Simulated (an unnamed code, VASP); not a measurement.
# Al16HO24: VASP beside the unnamed code

```
Al O H
1.0
    -4.75400   -2.74472    4.32733
     4.75400   -2.74472    4.32733
     0.00000    5.48945    4.32733
Al O H
16 24 1
Cartesian
  -0.0114 -0.0009 4.5753
  -0.0168 0.0055 1.9226
  0.0051 0.0044 8.4080
  0.0105 -0.0020 11.0608
  -0.0013 -2.7345 8.9027
  0.0069 -2.7331 6.2500
  -0.0050 2.7380 4.0807
  -0.0132 2.7365 6.7335
  -2.3802 1.3741 8.8923
  -2.3802 1.3741 6.2505
  2.3739 -1.3706 4.0911
  2.3738 -1.3706 6.7330
  2.3803 1.3683 8.9027
  2.3774 1.3604 6.2499
  -2.3865 -1.3647 4.0807
  -2.3837 -1.3569 6.7334
  0.9283 1.3746 7.5670
  -1.6480 0.1192 7.5742
  0.7321 -1.4757 7.5730
  -0.9344 -1.3711 5.4165
  1.6416 -0.1157 5.4093
  -0.7384 1.4791 5.4105
  -3.8330 1.3675 7.5741
  3.1038 0.1037 7.5730
  0.7202 1.2535 3.2397
  3.8267 -1.3640 5.4093
  -3.1100 -0.1003 5.4105
  -0.7263 -1.2501 9.7439
  -1.4466 -2.6995 7.6035
  0.6809 -1.2701 3.2762
  3.1333 2.6026 7.6034
  1.4404 2.7031 5.3800
  -0.6875 1.2736 9.7073
  -3.1395 -2.5989 5.3799
  -1.4683 0.0049 3.2456
  0.7194 -3.9952 7.5669
  -1.6594 2.6357 7.5741
  1.4619 -0.0012 9.7378
  -0.7255 3.9987 5.4164
  1.6532 -2.6321 5.4092
  2.3731 -1.3702 2.1646
```

Alike in both runs: functional r2SCAN; dispersion D3(BJ); k mesh 1 × 1 × 1; occupations fermi-dirac, width 0.05 eV; collinear spin.

The unnamed code relaxed the structure, and its values are those at the end. VASP's run is a single point on that final structure, the one shown.

|  | VASP | unnamed code |
| --- | --- | --- |
| version | VASP 6.6.1 | unnamed code |
| potentials or method | VASP PAW PBE potentials, release 64 (Al, O, H) | scalar-relativistic, plane waves, PAW |
| plane-wave cutoff (eV) | 520 | 500 |
| valence electrons in the cell | 193 | 193 |

```tsv
	VASP	unnamed code	unnamed code less VASP
gap on the k mesh at the Fermi level (eV)	3.14	3.16	+0.024
rms of the force components (eV/Å)	0.007	0.006	-0.0014
net moment per atom (μB)	0.02	0.02	0.000
size of the moment on the site where the two differ most (μB)	0.37	0.57	+0.206
```

VASP's potentials were made for PBE, not for r2SCAN. Site moments also hang on the region over which each program counts them. The unnamed code's warnings: dispersion damping borrowed.

How long it took:

- unnamed code: 184 s of wall time on 2 threads of an Intel Xeon at 2.5 GHz (Skylake/Cascade Lake), started by `dft run input.yaml --threads 2 --pin off --max-ram 5120MiB --backend cpu --events-out ev --progress --plain --runs-dir out`.

Each run was timed once on a host shared with other jobs, which can slow it. The unnamed code's time covers its whole relaxation, of 4 steps. The unnamed code was a development build.
